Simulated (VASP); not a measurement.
Write the native input for VASP 6.6.1 that does the following.

| Quantity | Value |
| --- | --- |
| Task | single point |
| Functional | PBEsol |
| Potentials or basis | VASP PAW PBE potentials, release 64 (Ta_pv, N) |
| Cutoff | 520 eV |
| k mesh | 16 × 16 × 12 |
| Occupations | gaussian, width 0.1 eV |
| Spin | no spin polarisation |
| Dipole correction | no |
| Further INCAR settings | ALGO = Normal; EDIFF = 1e-06; NBANDS = 24 |

The structure of TaN lies in POSCAR:

```
TaN
1.0
    2.2206623758      2.2206623758      0.0000000000
   -2.2206623758      2.2206623758      0.0000000000
    0.0000000000      0.0000000000      4.3473934989
Ta N
2 2
Direct
    0.5000000000      0.5000000000      0.0000000000
    0.0000000000      0.0000000000      0.5000000000
    0.0000000000      0.0000000000      0.0000000000
    0.5000000000      0.5000000000      0.5000000000
```

This cell differs from its parent crystal: biaxial strain in the a-b plane: +1.5 %, then relaxed in part.

These files were run (other wordings do the same):

INCAR

```
SYSTEM = TaN
  PREC = Accurate
  ENCUT = 520
  EDIFF = 1E-6
  ISMEAR = 0
  SIGMA = 0.1
  LREAL = .FALSE.
  LASPH = .TRUE.
  NELM = 60
  ALGO = Normal
  ISIF = 2
  LWAVE = .FALSE.
  LCHARG = .FALSE.
  GGA = PS
  NBANDS = 24
```

KPOINTS

```
regular mesh
0
G
  16 16 12
  0 0 0
```

Potentials or basis: VASP PAW PBE potentials, release 64 (Ta_pv, N).

Launch:

```console
$ cat potpaw_PBE.64/Ta_pv/POTCAR potpaw_PBE.64/N/POTCAR > POTCAR
$ mpirun -np 1 vasp_std > vasp.out
```

Results of the run:

```json
{"Pressure": "-6.7 GPa", "Band gap on the k mesh": "zero (bands 16 and 17 overlap by 3.97 eV)"}
```

Caveat: the cell differs from its parent crystal (biaxial strain in the a-b plane: +1.5 %, then relaxed in part); the stress differs along the axes, from -10 to 1 GPa; the PAW data sets were made with another functional, which shifts forces and pressure a little; spin-orbit coupling is left out, which moves the levels of the heavy elements.

It took 84 s on 1 thread of Intel(R) Xeon(R) 6975P-C (Granite Rapids), on a shared host, peak memory 0.36 GiB.
